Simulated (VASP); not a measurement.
# Ge (P6/mmm) in VASP: single point with PBEsol

Aim: the single point of Ge with PBEsol.

Program: VASP 6.6.1. These are calculated values, not measurements. Logs are shortened: lines on timing, memory, paths and dates and some standing lists are left out, and cuts for length are marked.

**1. The cell of the first run**

The structure is hexagonal, space group P6/mmm (No. 191). The conventional cell has a = 4.720 Å, b = 4.720 Å, c = 2.846 Å, α = 90.00°, β = 90.00°, γ = 120.00°. Within 3.7 Å of Ge (site symmetry 6/mmm) lie 14 Ge at 2.85 to 3.07 Å. Within 3.6 Å of Ge (site symmetry -6m2) lie 11 Ge at 2.72 to 3.07 Å.

This isn't the form of Ge at room conditions, which is diamond.

**2. Single point, PBEsol**

File INCAR:

```
SYSTEM = Ge
  ALGO = Normal
  EDIFF = 1E-6
  ENCUT = 520
  GGA = PS
  ISIF = 2
  ISMEAR = 0
  LASPH = .True.
  LCHARG = .False.
  LREAL = .False.
  LWAVE = .False.
  NBANDS = 28
  NELM = 80
  PREC = Accurate
  SIGMA = 0.1
```

File KPOINTS:

```
k-points
0
Gamma
  12 12 14
  0 0 0
```

File POSCAR:

```
Ge
1.0
    4.7197571814      0.0000000000      0.0000000000
   -2.3598785907      4.0874296188      0.0000000000
    0.0000000000      0.0000000000      2.8455793105
Ge
3
Direct
    0.0000000000      0.0000000000      0.0000000000
    0.3333333333      0.6666666667      0.5000000000
    0.6666666667      0.3333333333      0.5000000000
```

Potentials or basis: VASP PAW PBE potentials, release 64 (Ge_d).

The run is started by

```sh
$ cat potpaw_PBE.64/Ge_d/POTCAR > POTCAR
$ mpirun -np 1 vasp_std > vasp.out
```

OUTCAR:

```text
SYSTEM = Ge
   EDIFF = 1E-6
   ENCUT = 520
   GGA = PS
   ISIF = 2
   ISMEAR = 0
   LASPH = .True.
   LREAL = .False.
   NELM = 80
   PREC = Accurate

 ion  position               nearest neighbor table
   1  0.000  0.000  0.000-
   2  0.333  0.667  0.500-   3 2.72   3 2.72   3 2.72
   3  0.667  0.333  0.500-   2 2.72   2 2.72   2 2.72

  LATTYP: Found a hexagonal cell.
 ALAT       =     4.7197571814
 C/A-ratio  =     0.6029079889

  Lattice vectors:

 A1 = (   4.7197571814,   0.0000000000,   0.0000000000)
 A2 = (  -2.3598785907,   4.0874296188,   0.0000000000)
 A3 = (   0.0000000000,   0.0000000000,   2.8455793105)

Analysis of symmetry for initial positions (statically):
=====================================================================
 Subroutine PRICEL returns:
 Original cell was already a primitive cell.

 Routine SETGRP: Setting up the symmetry group for a
 hexagonal supercell.

 Subroutine GETGRP returns: Found 24 space group operations
 (whereof 24 operations were pure point group operations)
 out of a pool of 24 trial point group operations.

The static configuration has the point symmetry D_6h.

Analysis of symmetry for dynamics (positions and initial velocities):
=====================================================================
 Subroutine PRICEL returns:
 Original cell was already a primitive cell.

 Routine SETGRP: Setting up the symmetry group for a
 hexagonal supercell.

 Subroutine GETGRP returns: Found 24 space group operations
 (whereof 24 operations were pure point group operations)
 out of a pool of 24 trial point group operations.

The dynamic configuration has the point symmetry D_6h.

 Subroutine INISYM returns: Found 24 space group operations
 (whereof 24 operations are pure point group operations),
 and found     1 'primitive' translations

----------------------------------------------------------------------------------------

                                     Primitive cell

  volume of cell :      54.8960

  direct lattice vectors                    reciprocal lattice vectors
[... 74 lines left out ...]
   dimension x,y,z NGX =    36 NGY =   36 NGZ =   24
   dimension x,y,z NGXF=    72 NGYF=   72 NGZF=   48
   ions per type =               3
   NGX,Y,Z   is equivalent  to a cutoff of  12.68, 12.68, 14.02 a.u.
   NGXF,Y,Z  is equivalent  to a cutoff of  25.36, 25.36, 28.04 a.u.
 SYSTEM =  Ge
   PREC   = accura    normal or accurate (medium, high low for compatibility)
   ISTART =      0    job   : 0-new  1-cont  2-samecut
   ICHARG =      2    charge: 1-file 2-atom 10-const
   ISPIN  =      1    spin polarized calculation?
   LNONCOLLINEAR =      F non collinear calculations
   LSORBIT =      F    spin-orbit coupling
   LASPH  =      T    aspherical Exc in radial PAW
   ENCUT  =  520.0 eV  38.22 Ry    6.18 a.u.   8.78  8.78  5.29*2*pi/ulx,y,z
   NELM   =     80;   NELMIN=  2; NELMDL= -5     # of ELM steps
   EDIFF  = 0.1E-05   stopping-criterion for ELM
   LREAL  =      F    real-space projection
   EDIFFG = 0.1E-04   stopping-criterion for IOM
   NSW    =      0    number of steps for IOM
   IBRION =     -1    ionic relax: 0-MD 1-quasi-New 2-CG
   NFREE  =      0    steps in history (QN), initial steepest desc. (CG)
   ISIF   =      2    stress and relaxation
   ISYM   =      2    0-nonsym 1-usesym 2-fastsym
   POTIM  = 0.5000    time-step for ionic-motion
   TEBEG  =    0.0;   TEEND  =   0.0 temperature during run
   PSTRESS=    0.0 pullay stress
   NELECT =      42.0000    total number of electrons
   NUPDOWN=      -1.0000    fix difference up-down
   EMIN   =  10.00;   EMAX   =-10.00  energy-range for DOS
   EFERMI =   0.00;   METHOD = LEGACY
   ISMEAR =     0;   SIGMA  =   0.10  broadening in eV -4-tet -1-fermi 0-gaus
   EFERMI_NEDOS =   21; number of points for ismear=-14 and -15
   IALGO  =     38    algorithm
   IMIX   =      4    mixing-type and parameters
     AMIX     =   0.40;   BMIX     =  1.00
     AMIX_MAG =   1.60;   BMIX_MAG =  1.00
  volume/ion in A,a.u.               =      18.30       123.49
  Fermi-wavevector in a.u.,A,eV,Ry     =   1.497308  2.829501 30.503313  2.241930
  Thomas-Fermi vector in A             =   2.609212
   LORBIT       =      0    0 simple, 1 ext, 2 COOP (PROOUT), +10 PAW based schemes
   GGA     = PS    functional components
   LHFCALC =     F    Hartree Fock is set to
   AEXX    =    0.0000 exact exchange contribution
   IVDW    =     0    specifies the selected vdW correction
   LEPSILON=     F    determine dielectric tensor
   LRPA    =     F    only Hartree local field effects (RPA)
 non-spin polarized calculation
 Gauss-broadening in eV      SIGMA  =   0.10
  energy-cutoff  :      520.00
  volume of cell :       54.90
 maximum number of plane-waves:      1504
 NGX is ok and might be reduce to    36
   NGX = 17   NGY = 17   NGZ = 11

 number of electron      42.0000010 magnetization

 Free energy of the ion-electron system (eV)
  ---------------------------------------------------
  ext. energy  EPLUGINS =         0.00000000
  ---------------------------------------------------
  free energy    TOTEN  =       -13.99858178 eV

  energy without entropy =      -13.99259317  energy(sigma->0) =      -13.99558747

 E-fermi :   7.0055     XC(G=0): -11.5860

 val. band max:        7.0042724736   @ k =   0.2500   0.1667   0.5000
 cond. band min:       7.0187846270   @ k =   0.1667   0.0833   0.3571
 fundamental gap:      0.0145121534
 Fermi energy:         7.0055247849

 k-point     1 :       0.0000    0.0000    0.0000
  band No.  band energies     occupation
      1     -17.8540      2.00000
      2     -17.8025      2.00000
      3     -17.8025      2.00000
      4     -17.7592      2.00000
      5     -17.7592      2.00000
      6     -17.6916      2.00000
[... 733 lines left out ...]
     27      14.9490      0.00000
     28      17.1875      0.00000

 [... further k-points ...]
[... 5 lines left out ...]
  --------------------------------------------------------------------------------------
  -------------------------------------------------------------------------------------
  Total        0.0015006      0.0015006      0.0184992      0.0000000      0.0000000     -0.0000000
  in kB        0.0437953      0.0437953      0.5399118      0.0000000      0.0000000     -0.0000000
  external PRESSURE =       0.2091675 kB  Pullay stress =       0.0000000 kB

 VOLUME and BASIS-vectors are now :
 -----------------------------------------------------------------------------
  energy-cutoff  :      520.00
  volume of cell :       54.90
      direct lattice vectors                 reciprocal lattice vectors
     4.719757181  0.000000000  0.000000000     0.211875307  0.122326265  0.000000000
    -2.359878591  4.087429619  0.000000000     0.000000000  0.244652531  0.000000000
     0.000000000  0.000000000  2.845579310     0.000000000  0.000000000  0.351422291

 POSITION                                       TOTAL-FORCE (eV/Angst)
 -----------------------------------------------------------------------------------
      0.00000      0.00000      0.00000         0.000000      0.000000     -0.000000
     -0.00000      2.72495      1.42279        -0.000000      0.000000      0.000000
      2.35988      1.36248      1.42279         0.000000     -0.000000     -0.000000
 -----------------------------------------------------------------------------------
    total drift:                                0.000000      0.000000     -0.000000

  FREE ENERGIE OF THE ION-ELECTRON SYSTEM (eV)
  ---------------------------------------------------
  free  energy   TOTEN  =       -13.9985817766 eV

  energy  without entropy=      -13.9925931662  energy(sigma->0) =      -13.99558747
```

OSZICAR:

```text
N       E                     dE             d eps       ncg     rms          rms(c)
DAV:   1     0.298280617101E+03    0.29828E+03   -0.21145E+04  9864   0.434E+03
DAV:   2     0.327348225705E+02   -0.26555E+03   -0.25950E+03  8528   0.674E+02
DAV:   3    -0.121726156451E+02   -0.44907E+02   -0.44299E+02  9288   0.174E+02
DAV:   4    -0.140470935871E+02   -0.18745E+01   -0.18603E+01  9884   0.415E+01
DAV:   5    -0.140795681879E+02   -0.32475E-01   -0.32461E-01  9092   0.588E+00    0.226E+00
DAV:   6    -0.140175395476E+02    0.62029E-01   -0.72774E-02 11676   0.897E+00    0.121E+00
DAV:   7    -0.140003041226E+02    0.17235E-01   -0.74297E-02 10664   0.354E+00    0.203E-01
DAV:   8    -0.139986923417E+02    0.16118E-02   -0.57206E-03  9740   0.143E+00    0.875E-02
DAV:   9    -0.139985778986E+02    0.11444E-03   -0.82124E-04  9256   0.406E-01    0.333E-02
DAV:  10    -0.139985810475E+02   -0.31488E-05   -0.59800E-05 10972   0.183E-01    0.119E-02
DAV:  11    -0.139985817718E+02   -0.72430E-06   -0.12005E-05 10868   0.789E-02    0.211E-03
DAV:  12    -0.139985817766E+02   -0.47821E-08   -0.18408E-06  5944   0.210E-02
   1 F= -.13998582E+02 E0= -.13995587E+02  d E =-.598861E-02
```

Run time: 4 min. Hardware: 1 thread of Intel Xeon 8259CL, shared host; peak memory 0.3 GiB.

What came out:

- Free energy: -13.9986 eV
- Pressure: 0.0 GPa
- Band gap on the k mesh: zero (bands 21 and 22 overlap by 5.44 eV)

Caveat: the PAW data sets were made with another functional, which shifts forces and pressure a little.
